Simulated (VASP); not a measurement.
# Hg3PdBr3Cl2 (P4/mmm) in VASP: single point with PBE

Aim: the single point of Hg3PdBr3Cl2 with PBE.

All numbers are computed with VASP 6.6.1; they aren't measurements. Logs are shortened: lines on timing, memory, paths and dates and some standing lists are left out, and cuts for length are marked.

### Step 1. The cell of the first run

Symmetry: P4/mmm, No. 123, tetragonal system. Conventional cell: a = 5.416 Å, b = 5.416 Å, c = 10.422 Å, α = 90.00°, β = 90.00°, γ = 90.00°. Hg (site symmetry mmm) has 2 Pd at 2.71 Å and 4 Br at 3.67 Å and 4 Hg at 3.83 Å and 4 Cl at 3.98 Å within 4.0 Å. Within 3.0 Å of Hg (site symmetry 4/mmm) lie 2 Cl at 2.29 Å. Pd (site symmetry 4/mmm) has 2 Br at 2.48 Å and 4 Hg at 2.71 Å within 3.3 Å. Within 3.3 Å of Br (site symmetry 4mm) lie 1 Pd at 2.48 Å and 1 Br at 2.73 Å. Within 3.6 Å of Br (site symmetry 4/mmm) lie 2 Br at 2.73 Å. Cl (site symmetry 4mm) has 1 Hg at 2.29 Å within 3.0 Å.

### Step 2. Single point, PBE

Input file INCAR:

```
SYSTEM = Hg3PdBr3Cl2
ALGO = Normal
EDIFF = 1E-6
ENCUT = 630
GGA = PE
GGA_COMPAT = .False.
ISIF = 2
ISMEAR = 0
LASPH = .True.
LCHARG = .False.
LREAL = .False.
LWAVE = .False.
NBANDS = 66
NELM = 120
PREC = Accurate
SIGMA = 0.1
```

Input file KPOINTS:

```
k-points
0
Gamma
  6 6 4
  0 0 0
```

Input file POSCAR:

```
Hg3PdBr3Cl2
1.0
    5.4155714827      0.0000000000      0.0000000000
    0.0000000000      5.4155714827      0.0000000000
    0.0000000000      0.0000000000     10.4221629877
Hg Pd Br Cl
3 1 3 2
Direct
    0.0000000000      0.5000000000      0.0000000000
    0.5000000000      0.0000000000      0.0000000000
    0.5000000000      0.5000000000      0.5000000000
    0.0000000000      0.0000000000      0.0000000000
    0.0000000000      0.0000000000      0.2378307950
    0.0000000000      0.0000000000      0.7621692050
    0.0000000000      0.0000000000      0.5000000000
    0.5000000000      0.5000000000      0.7198655482
    0.5000000000      0.5000000000      0.2801344518
```

Potentials or basis: VASP PAW PBE potentials, release 64 (Hg_sv_GW, Pd_sv_GW, Br, Cl).

The run is started by

```console
$ cat potpaw_PBE.64/Hg_sv_GW/POTCAR potpaw_PBE.64/Pd_sv_GW/POTCAR potpaw_PBE.64/Br/POTCAR potpaw_PBE.64/Cl/POTCAR > POTCAR
$ mpirun -np 1 vasp_std > vasp.out
```

OUTCAR:

```text
SYSTEM = Hg3PdBr3Cl2
   EDIFF = 1E-6
   ENCUT = 630
   GGA = PE
   ISIF = 2
   ISMEAR = 0
   LASPH = .True.
   LREAL = .False.
   NELM = 120
   PREC = Accurate

 ion  position               nearest neighbor table
   1  0.000  0.500  0.000-   4 2.71   4 2.71
   2  0.500  0.000  0.000-   4 2.71   4 2.71
   3  0.500  0.500  0.500-   8 2.29   9 2.29
   4  0.000  0.000  0.000-   5 2.48   6 2.48   1 2.71   2 2.71   1 2.71   2 2.71
   5  0.000  0.000  0.238-   4 2.48   7 2.73
   6  0.000  0.000  0.762-   4 2.48   7 2.73
   7  0.000  0.000  0.500-   5 2.73   6 2.73
   8  0.500  0.500  0.720-   3 2.29
   9  0.500  0.500  0.280-   3 2.29

  LATTYP: Found a simple tetragonal cell.
 ALAT       =     5.4155714827
 C/A-ratio  =     1.9244807350

  Lattice vectors:

 A1 = (   5.4155714827,   0.0000000000,   0.0000000000)
 A2 = (   0.0000000000,   5.4155714827,   0.0000000000)
 A3 = (   0.0000000000,   0.0000000000,  10.4221629877)

Analysis of symmetry for initial positions (statically):
=====================================================================
 Subroutine PRICEL returns:
 Original cell was already a primitive cell.

 Routine SETGRP: Setting up the symmetry group for a
 simple tetragonal supercell.

 Subroutine GETGRP returns: Found 16 space group operations
 (whereof 16 operations were pure point group operations)
 out of a pool of 16 trial point group operations.

The static configuration has the point symmetry D_4h.

Analysis of symmetry for dynamics (positions and initial velocities):
=====================================================================
 Subroutine PRICEL returns:
 Original cell was already a primitive cell.

 Routine SETGRP: Setting up the symmetry group for a
 simple tetragonal supercell.

 Subroutine GETGRP returns: Found 16 space group operations
 (whereof 16 operations were pure point group operations)
 out of a pool of 16 trial point group operations.

The dynamic configuration has the point symmetry D_4h.

 Subroutine INISYM returns: Found 16 space group operations
 (whereof 16 operations are pure point group operations),
 and found     1 'primitive' translations

----------------------------------------------------------------------------------------

[... 110 lines left out ...]
   IBRION =     -1    ionic relax: 0-MD 1-quasi-New 2-CG
   NFREE  =      0    steps in history (QN), initial steepest desc. (CG)
   ISIF   =      2    stress and relaxation
   ISYM   =      2    0-nonsym 1-usesym 2-fastsym
   POTIM  = 0.5000    time-step for ionic-motion
   TEBEG  =    0.0;   TEEND  =   0.0 temperature during run
   PSTRESS=    0.0 pullay stress
   NELECT =     113.0000    total number of electrons
   NUPDOWN=      -1.0000    fix difference up-down
   EMIN   =  10.00;   EMAX   =-10.00  energy-range for DOS
   EFERMI =   0.00;   METHOD = LEGACY
   ISMEAR =     0;   SIGMA  =   0.10  broadening in eV -4-tet -1-fermi 0-gaus
   EFERMI_NEDOS =   21; number of points for ismear=-14 and -15
   IALGO  =     38    algorithm
   IMIX   =      4    mixing-type and parameters
     AMIX     =   0.40;   BMIX     =  1.00
     AMIX_MAG =   1.60;   BMIX_MAG =  1.00
  volume/ion in A,a.u.               =      33.96       229.19
  Fermi-wavevector in a.u.,A,eV,Ry     =   1.174948  2.220331 18.782897  1.380504
  Thomas-Fermi vector in A             =   2.311337
   LORBIT       =      0    0 simple, 1 ext, 2 COOP (PROOUT), +10 PAW based schemes
   GGA     = PE    functional components
   LHFCALC =     F    Hartree Fock is set to
   AEXX    =    0.0000 exact exchange contribution
   IVDW    =     0    specifies the selected vdW correction
   LEPSILON=     F    determine dielectric tensor
   LRPA    =     F    only Hartree local field effects (RPA)
 non-spin polarized calculation
 Gauss-broadening in eV      SIGMA  =   0.10
  energy-cutoff  :      630.00
  volume of cell :      305.67
 maximum number of plane-waves:     11024
 NGX is ok and might be reduce to    48

 number of electron     112.9999994 magnetization

 Free energy of the ion-electron system (eV)
  ---------------------------------------------------
  ext. energy  EPLUGINS =         0.00000000
  ---------------------------------------------------
  free energy    TOTEN  =       -15.27825363 eV

  energy without entropy =      -15.26053870  energy(sigma->0) =      -15.26939616

 E-fermi :   0.1734     XC(G=0):  -8.0323

 val. band max:        0.1591089566   @ k =   0.3333   0.3333   0.0000
 cond. band min:       0.2225060077   @ k =   0.5000   0.3333   0.5000
 fundamental gap:      0.0633970511
 Fermi energy:         0.1733859674

 k-point     1 :       0.0000    0.0000    0.0000
  band No.  band energies     occupation
      1    -113.9764      2.00000
      2    -113.4788      2.00000
      3    -113.4788      2.00000
      4     -83.6396      2.00000
      5     -62.4998      2.00000
      6     -62.2444      2.00000
[... 1645 lines left out ...]
     65       5.8980      0.00000
     66       6.0668      0.00000

 [... further k-points ...]

------------------------ aborting loop because EDIFF is reached ----------------------------------------

  FORCE on cell =-STRESS in cart. coord.  units (eV):
  Direction    XX          YY          ZZ          XY          YZ          ZX
  --------------------------------------------------------------------------------------
  -------------------------------------------------------------------------------------
  Total       -0.0793592     -0.0793592     -0.2133043      0.0000000      0.0000000      0.0000000
  in kB       -0.4159697     -0.4159697     -1.1180566      0.0000000      0.0000000      0.0000000
  external PRESSURE =      -0.6499987 kB  Pullay stress =       0.0000000 kB

 VOLUME and BASIS-vectors are now :
 -----------------------------------------------------------------------------
  energy-cutoff  :      630.00
  volume of cell :      305.67
      direct lattice vectors                 reciprocal lattice vectors
     5.415571483  0.000000000  0.000000000     0.184652719  0.000000000  0.000000000
     0.000000000  5.415571483  0.000000000     0.000000000  0.184652719  0.000000000
     0.000000000  0.000000000 10.422162988     0.000000000  0.000000000  0.095949373

 POSITION                                       TOTAL-FORCE (eV/Angst)
 -----------------------------------------------------------------------------------
      0.00000      2.70779      0.00000        -0.000000      0.000000      0.000000
      2.70779      0.00000      0.00000        -0.000000      0.000000      0.000000
      2.70779      2.70779      5.21108        -0.000000      0.000000      0.000000
      0.00000      0.00000      0.00000        -0.000000      0.000000      0.000000
      0.00000      0.00000      2.47871         0.000000      0.000000      0.004444
      0.00000      0.00000      7.94345        -0.000000     -0.000000     -0.004444
      0.00000      0.00000      5.21108        -0.000000      0.000000      0.000000
      2.70779      2.70779      7.50256         0.000000     -0.000000     -0.029147
      2.70779      2.70779      2.91961        -0.000000      0.000000      0.029147
 -----------------------------------------------------------------------------------
    total drift:                                0.000000     -0.000000      0.000000

  FREE ENERGIE OF THE ION-ELECTRON SYSTEM (eV)
  ---------------------------------------------------
  free  energy   TOTEN  =       -15.2782536287 eV

  energy  without entropy=      -15.2605386952  energy(sigma->0) =      -15.26939616
```

OSZICAR:

```text
N       E                     dE             d eps       ncg     rms          rms(c)
DAV:   1     0.202296683054E+04    0.20230E+04   -0.67084E+04  4592   0.203E+03
DAV:   2     0.336975618825E+03   -0.16860E+04   -0.15909E+04  4324   0.881E+02
DAV:   3     0.542345477793E+01   -0.33155E+03   -0.32020E+03  6256   0.295E+02
DAV:   4    -0.197656595581E+02   -0.25189E+02   -0.24387E+02  6120   0.126E+02
DAV:   5    -0.211197551126E+02   -0.13541E+01   -0.13323E+01  6704   0.290E+01    0.438E+01
DAV:   6    -0.218311302512E+02   -0.71138E+00   -0.86274E+01  6208   0.615E+01    0.314E+01
DAV:   7    -0.152810383758E+02    0.65501E+01   -0.20813E+01  6080   0.525E+01    0.208E+01
DAV:   8    -0.165610402466E+02   -0.12800E+01   -0.84257E+00  6112   0.265E+01    0.125E+01
DAV:   9    -0.152528967995E+02    0.13081E+01   -0.44302E+00  5896   0.193E+01    0.435E+00
DAV:  10    -0.152858782360E+02   -0.32981E-01   -0.32641E-01  5702   0.429E+00    0.207E+00
DAV:  11    -0.152780692942E+02    0.78089E-02   -0.54951E-02  6040   0.240E+00    0.466E-01
DAV:  12    -0.152780876716E+02   -0.18377E-04   -0.10172E-02  6244   0.699E-01    0.172E-01
DAV:  13    -0.152782891836E+02   -0.20151E-03   -0.14162E-03  6240   0.370E-01    0.115E-01
DAV:  14    -0.152782283770E+02    0.60807E-04   -0.38786E-04  5464   0.261E-01    0.395E-02
DAV:  15    -0.152782418920E+02   -0.13515E-04   -0.72148E-05  5888   0.433E-02    0.346E-02
DAV:  16    -0.152782512556E+02   -0.93636E-05   -0.12477E-05  4560   0.196E-02    0.144E-02
DAV:  17    -0.152782532821E+02   -0.20266E-05   -0.57504E-06  4152   0.152E-02    0.534E-03
DAV:  18    -0.152782536287E+02   -0.34651E-06   -0.10109E-06  3048   0.632E-03
   1 F= -.15278254E+02 E0= -.15269396E+02  d E =-.177149E-01
```

It took 25 min on 1 thread of Intel Xeon Platinum 8259CL at 2.50GHz (Skylake/Cascade Lake), shared host; peak memory 1.1 GiB.

What came out:

```yaml
Free_energy: -15.2783 eV
Pressure: -0.1 GPa
Largest_force: 0.029 eV/Å
Band_gap_on_the_k_mesh: zero (an odd number of electrons rules out a gap without spin polarisation)
```

Forces on the atoms (eV/Å):
```
Hg   0.000  0.000  0.000
Hg   0.000  0.000  0.000
Hg   0.000  0.000  0.000
Pd   0.000  0.000  0.000
Br   0.000  0.000  0.004
Br   0.000  0.000 -0.004
Br   0.000  0.000  0.000
Cl   0.000  0.000 -0.029
Cl   0.000  0.000  0.029
```

Caveat: spin-orbit coupling is left out, which moves the levels of the heavy elements; an odd number of electrons without spin polarisation forces a metal; a magnetic or distorted state may lie lower.

The gap in the log of VASP goes by the Fermi energy; the results here count the filled bands.